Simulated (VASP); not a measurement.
A run of VASP 6.6.1 is set up as follows.

The input POSCAR:

```
Ba2CeCu3O7
1.0
    3.8633615700      0.0000000000      0.0000000000
    0.0000000000      3.9195559500      0.0000000000
    0.0000000000      0.0000000000     11.7747245300
Cu O Ce Ba
3 7 1 2
Direct
    0.0000000000      0.0000000000      0.0000000000
    0.0000000000      0.0000000000      0.3500000000
    0.0000000000      0.0000000000      0.6500000000
    0.0000000000      0.5000000000      0.0000000000
    0.5000000000      0.0000000000      0.3610000000
    0.5000000000      0.0000000000      0.6390000000
    0.0000000000      0.5000000000      0.3570000000
    0.0000000000      0.5000000000      0.6430000000
    0.0000000000      0.0000000000      0.1660000000
    0.0000000000      0.0000000000      0.8340000000
    0.5000000000      0.5000000000      0.5000000000
    0.5000000000      0.5000000000      0.1824000000
    0.5000000000      0.5000000000      0.8176000000
```

INCAR.step1

```
SYSTEM = Ba2CeCu3O7
PREC = Accurate ; ENCUT = 520
ISMEAR = 0 ; SIGMA = 0.0752
LREAL = .FALSE. ; LASPH = .TRUE.
NELM = 100 ; NBANDS = 66
GGA = PE ; ALGO = Normal
EDIFF = 1E-4 ; LWAVE = .TRUE.
LCHARG = .FALSE.
```

Contents of INCAR.step2:

```
SYSTEM = Ba2CeCu3O7
PREC = Accurate ; ENCUT = 520
EDIFF = 1E-7 ; ISMEAR = 0
SIGMA = 0.0752 ; LREAL = .FALSE.
LASPH = .TRUE. ; NELM = 100
ALGO = Normal ; ISIF = 2
LWAVE = .FALSE. ; LCHARG = .FALSE.
METAGGA = R2SCAN ; LMIXTAU = .TRUE.
NBANDS = 66 ; ISTART = 1
```

Contents of KPOINTS:

```
regular mesh
0
G
  5 5 2
  0 0 0
```

Potentials or basis: VASP PAW PBE potentials, release 64 (Cu, O, Ce, Ba_sv).

The run is started by

```console
$ cat potpaw_PBE.64/Cu/POTCAR potpaw_PBE.64/O/POTCAR potpaw_PBE.64/Ce/POTCAR potpaw_PBE.64/Ba_sv/POTCAR > POTCAR
$ cp INCAR.step1 INCAR
$ mpirun -np 1 vasp_std > vasp.out
$ cp INCAR.step2 INCAR
$ mpirun -np 1 vasp_std > vasp.out
```

(1) What does it give for the pressure?

(2) Estimate the band gap on the k mesh.

(3) Estimate the largest force.

Results:

(1) -2.8 GPa.

(2) zero (an odd number of electrons rules out a gap without spin polarisation).

(3) 2.199 eV/Å.

Caveat: the PAW data sets were made with another functional, which shifts forces and pressure a little; spin-orbit coupling is left out, which moves the levels of the heavy elements; an odd number of electrons without spin polarisation forces a metal; a magnetic or distorted state may lie lower; the run has no spin polarisation; semilocal functionals describe open f shells poorly, which spoils levels, moments and volumes.

The r2SCAN single point behind this (13 atoms in its input) took 22 min on one MPI rank of Intel Xeon 6975P-C (Granite Rapids). The host was shared with other jobs.
